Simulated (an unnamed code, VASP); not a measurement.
# KY3Hg in VASP and in the unnamed code

```
K Y Hg
1.0
     5.56515    0.00000    0.00000
     0.00000    5.56515    0.00000
     0.00000    0.00000    5.30749
K Y Hg
1 3 1
Direct
  0.50000 0.50000 0.00000
  0.00000 0.50000 0.00000
  0.50000 0.00000 0.00000
  0.00000 0.00000 0.00000
  0.50000 0.50000 0.50000
```

Alike in both runs: task relaxation of cell and atoms; functional PBE; k mesh 4 × 4 × 4; occupations gaussian, width 0.1 eV; no spin polarisation.

```csv
,VASP,unnamed code
version,VASP 6.6.1,unnamed code
potentials or method,"VASP PAW PBE potentials, release 64 (K_sv, Y_sv, Hg)","scalar-relativistic, plane waves, PAW"
plane-wave cutoff (eV),600,420
valence electrons in the cell,54,62
```

|  | VASP | unnamed code | unnamed code less VASP |
| --- | --- | --- | --- |
| gap on the k mesh at the Fermi level, each at its own relaxed structure (eV) | none | none | - |
| relaxed volume (Å³/atom) | 51.56 | 50.61 | -0.948 |
| relaxed length of the cell vector where the two differ most in proportion (Å) | 5.934 | 5.846 | -0.0877 |

A gap of «none» marks a metal or a gap that the smearing closes. VASP's potentials hold 54 valence electrons a cell and the unnamed code's 62, so a difference there can come from the potentials and not from the codes.

Spin-orbit coupling is off throughout. Noted on VASP's run: the volume moved by over 15 %.

Cost of the runs:

- unnamed code: 36 s of wall time on 1 thread of an Intel Xeon 6975P-C (Granite Rapids), started by `dft run input.yaml --threads 1 --pin off --max-ram 2560MiB --backend cpu --events-out ev --progress --plain --runs-dir out`.

Each time is that of a single run on a shared host, so it is rough. The unnamed code's time covers its whole relaxation, of 8 steps. The unnamed code was a development build. These times show the scale of the cost.
